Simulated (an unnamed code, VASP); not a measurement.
# Two plane-wave programs on MgZn5O6

INCAR

```
ALGO = Normal
EDIFF = 1E-7
ENCUT = 520
GGA = PE
ISIF = 2
ISMEAR = 0
LASPH = True
LCHARG = False
LREAL = False
LWAVE = False
NBANDS = 61
NELM = 100
PREC = Accurate
SIGMA = 0.1
```

File KPOINTS:

```
k-points
0
Gamma
  4 4 4
```

POSCAR

```
MgZn5O6
1.0
    2.2929651700     -6.8788955000      0.0000000000
    2.2929651700      6.8788955000      0.0000000000
    0.0000000000      0.0000000000      4.5859303400
Mg Zn O
1 5 6
Direct
    0.0000000000      0.0000000000      0.0000000000
    0.6666666700      0.3333333300      0.0000000000
    0.3333333300      0.6666666700      0.0000000000
    0.1666666700      0.8333333300      0.5000000000
    0.5000000000      0.5000000000      0.5000000000
    0.8333333300      0.1666666700      0.5000000000
    0.0000000000      0.0000000000      0.5000000000
    0.3333333300      0.6666666700      0.5000000000
    0.6666666700      0.3333333300      0.5000000000
    0.5000000000      0.5000000000      0.0000000000
    0.8333333300      0.1666666700      0.0000000000
    0.1666666700      0.8333333300      0.0000000000
```

Input for the unnamed code:

```yaml
crystal:
  lattice:
    - [2.29296517, -6.8788955, 0.0]
    - [2.29296517, 6.8788955, 0.0]
    - [0.0, 0.0, 4.58593034]
  atoms:
    - { symbol: Mg, position: [0.0, 0.0, 0.0] }
    - { symbol: Zn, position: [0.66666667, 0.33333333, 0.0] }
    - { symbol: Zn, position: [0.33333333, 0.66666667, 0.0] }
    - { symbol: Zn, position: [0.16666667, 0.83333333, 0.5] }
    - { symbol: Zn, position: [0.5, 0.5, 0.5] }
    - { symbol: Zn, position: [0.83333333, 0.16666667, 0.5] }
    - { symbol: O, position: [0.0, 0.0, 0.5] }
    - { symbol: O, position: [0.33333333, 0.66666667, 0.5] }
    - { symbol: O, position: [0.66666667, 0.33333333, 0.5] }
    - { symbol: O, position: [0.5, 0.5, 0.0] }
    - { symbol: O, position: [0.83333333, 0.16666667, 0.0] }
    - { symbol: O, position: [0.16666667, 0.83333333, 0.0] }
basis:
  ecutwfc: 420
kpoints:
  mp_grid: { grid: [4, 4, 4] }
hamiltonian:
  xc: pbe
scf:
  occupations: { method: gaussian, width: 0.1 }
  lower_state_search: "off"
output:
  forces: true
  stress: true
  eigenvalues: true
```

Alike in both runs: task single point; functional PBE; k mesh 4 × 4 × 4; occupations gaussian, width 0.1 eV; no spin polarisation.

|  | VASP | unnamed code |
| --- | --- | --- |
| version | VASP 6.6.1 | unnamed code |
| potentials or method | VASP PAW PBE potentials, release 64 (Mg, Zn, O) | scalar-relativistic, plane waves, PAW |
| plane-wave cutoff (eV) | 520 | 420 |
| valence electrons in the cell | 98 | 106 |

|  | VASP | unnamed code | unnamed code less VASP |
| --- | --- | --- | --- |
| gap on the k mesh at the Fermi level (eV) | 0.25 | 0.27 | +0.020 |
| least direct gap on the mesh (eV) | 0.96 | 0.97 | +0.017 |
| pressure (GPa) | -19.4 | -19.6 | -0.21 |
| rms of the force components (eV/Å) | 0.037 | 0.034 | -0.0030 |

Atom by atom the forces differ by 0.007 eV/Å (rms over components). VASP's potentials hold 98 valence electrons a cell and the unnamed code's 106, so a difference there can come from the potentials and not from the codes.

How long it took:

- unnamed code: 27 s of wall time on 1 thread of an Intel Xeon at 2.5 GHz (Skylake/Cascade Lake), started by `dft run input.yaml --threads 1 --pin off --max-ram 2560MiB --backend cpu --events-out ev --progress --plain --runs-dir out`.

Each run was timed once on a host shared with other jobs, which can slow it. A time includes anything else that the run computed. The unnamed code was a development build. These times show the scale of the cost.
